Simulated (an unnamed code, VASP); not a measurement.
C18Se in VASP and in the unnamed code

```
C Se
1.0
     7.39800    0.00000    0.00000
    -3.69900    6.40686    0.00000
     0.00000    0.00000   11.00000
C Se
18 1
Direct
  0.00327 0.00641 0.08626
  0.22623 0.11907 0.08503
  0.00369 0.34071 0.10678
  0.22970 0.45433 0.09412
  0.00376 0.67475 0.08636
  0.22593 0.78519 0.08417
  0.33720 0.00773 0.08303
  0.55951 0.11907 0.08503
  0.33799 0.34075 0.08770
  0.55946 0.45226 0.08672
  0.33766 0.67475 0.08636
  0.55980 0.78541 0.08546
  0.66981 0.00641 0.08626
  0.89067 0.11467 0.09296
  0.66943 0.34075 0.08770
  0.89130 0.45433 0.09412
  0.67051 0.67435 0.08722
  0.89227 0.78541 0.08546
  0.00590 0.34514 0.29652
```

Alike in both runs: functional PBEsol; k mesh 2 × 2 × 1; occupations gaussian, width 0.02 eV; no spin polarisation.

The unnamed code relaxed the structure, and its values are those at the end. VASP's run is a single point on that final structure, the one shown.

|  | VASP | unnamed code |
| --- | --- | --- |
| version | VASP 6.6.1 | unnamed code |
| potentials or method | VASP PAW PBE potentials, release 64 (C, Se) | scalar-relativistic, plane waves, PAW |
| plane-wave cutoff (eV) | 520 | 420 |
| valence electrons in the cell | 78 | 88 |

```tsv
	VASP	unnamed code	unnamed code less VASP
rms of the force components (eV/Å)	0.005	0.001	-0.0043
```

VASP's potentials were made for PBE, not for PBEsol. VASP's potentials hold 78 valence electrons a cell and the unnamed code's 88, so a difference there can come from the potentials and not from the codes.

The k mesh is coarse, so the values compare programs but aren't converged.

Time and hardware:

- unnamed code: 68 s of wall time on 1 thread of an Arm Neoverse V1, started by `dft run input.yaml --threads 1 --pin off --max-ram 3072MiB --backend cpu --events-out ev --progress --plain --runs-dir out`.

Each run was timed once on a host shared with other jobs, which can slow it. The unnamed code's time covers its whole relaxation, of 14 steps. The unnamed code was a development build.
